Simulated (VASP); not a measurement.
Write the native input for VASP 6.6.1 that does the following.

| Item | Value |
| --- | --- |
| Task | single point |
| Functional | PBEsol |
| Potentials or basis | VASP PAW PBE potentials, release 64 (Ba_sv, Te) |
| Cutoff | 520 eV |
| k mesh | 6 × 6 × 6 |
| Occupations | gaussian, width 0.05 eV |
| Spin | no spin polarisation |
| Dipole correction | no |
| Further INCAR settings | ALGO = Normal; EDIFF = 1e-07; NBANDS = 15 |

The structure of BaTe lies in POSCAR:

```
BaTe
1.0
    3.9214687200      0.0000000000      0.0000000000
    0.0000000000      3.9214687200      0.0000000000
    0.0000000000      0.0000000000      4.2624660000
Ba Te
1 1
Direct
    0.0000000000      0.0000000000      0.0000000000
    0.5000000000      0.5000000000      0.5000000000
```

This cell differs from its parent crystal: strain -0.080 along x and y, +0.000 along z.

The input as run:

INCAR

```
SYSTEM = BaTe
PREC = Accurate ; ENCUT = 520
EDIFF = 1E-7 ; ISMEAR = 0
SIGMA = 0.05 ; LREAL = .False.
LASPH = .True. ; NELM = 100
ALGO = Normal ; ISIF = 2
LWAVE = .False. ; LCHARG = .False.
GGA = PS ; NBANDS = 15
```

KPOINTS

```
regular mesh
0
Gamma
  6 6 6
  0 0 0
```

Potentials or basis: VASP PAW PBE potentials, release 64 (Ba_sv, Te).

The run is started by

```console
$ cat potpaw_PBE.64/Ba_sv/POTCAR potpaw_PBE.64/Te/POTCAR > POTCAR
$ mpirun -np 1 vasp_std > vasp.out
```

Results of the run:

| Property | Result |
| --- | --- |
| Pressure | 5.0 GPa |
| Band gap on the k mesh | zero (bands 8 and 9 overlap by 0.19 eV) |

Caveat: the cell differs from its parent crystal (strain -0.080 along x and y, +0.000 along z); the stress differs along the axes, from 1 to 7 GPa; semilocal functionals underestimate gaps, and a narrow one can read as zero; the PAW data sets were made with another functional, which shifts forces and pressure a little; spin-orbit coupling is left out, which moves the levels of the heavy elements.

Run time: 24 s on 1 thread of Intel(R) Xeon(R) Platinum 8488C (Sapphire Rapids), with other jobs on the host, peak memory 0.2 GiB.
